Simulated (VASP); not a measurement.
Write the native input for VASP 6.6.1 that does the following.

| Property | Result |
| --- | --- |
| Task | single point |
| Functional | LDA |
| Potentials or basis | VASP PAW LDA potentials, release 64 (Sr_sv, Al, Ge_d) |
| Cutoff | 500 eV |
| k mesh | 5 × 5 × 2 |
| Occupations | fermi-dirac, width 0.15 eV |
| Spin | no spin polarisation |
| Dipole correction | no |
| Further INCAR settings | ALGO = Normal; EDIFF = 1e-06; NBANDS = 30 |

The structure of Sr2Al3Ge lies in POSCAR:

```
Sr2Al3Ge
1.0
    4.4198820000      0.0000000000      0.0000000000
   -2.2099410000      3.8277300937      0.0000000000
    0.0000000000      0.0000000000      9.6284860000
Sr Al Ge
2 3 1
Direct
    0.3333330000      0.6666670000      0.2516720000
    0.3333330000      0.6666670000      0.7483280000
    0.6666670000      0.3333330000      0.5000000000
    0.0000000000      0.0000000000      0.0000000000
    0.0000000000      0.0000000000      0.5000000000
    0.6666670000      0.3333330000      0.0000000000
```

The input as run:

INCAR

```
PREC = Accurate ; ENCUT = 500
EDIFF = 1E-6 ; ISMEAR = -1
SIGMA = 0.15 ; LREAL = F
LASPH = T ; NELM = 120
ALGO = Normal ; ISIF = 2
LWAVE = F ; LCHARG = T
LELF = T ; LVHAR = T
NBANDS = 30 ; GGA_COMPAT = F
```

KPOINTS

```
Automatic mesh
0
Gamma
  5 5 2
```

Potentials or basis: VASP PAW LDA potentials, release 64 (Sr_sv, Al, Ge_d).

Run with:

```sh
$ cat potpaw_LDA.64/Sr_sv/POTCAR potpaw_LDA.64/Al/POTCAR potpaw_LDA.64/Ge_d/POTCAR > POTCAR
$ mpirun -np 1 vasp_std > vasp.out
```

It gave:

The pressure is -2.9 GPa, the largest force is 0.048 eV/Å and the band gap on the k mesh is zero (an odd number of electrons rules out a gap without spin polarisation).

It took 32 s on 1 thread of Intel Xeon 8481C, with other jobs on the host, peak memory 0.23 GiB.
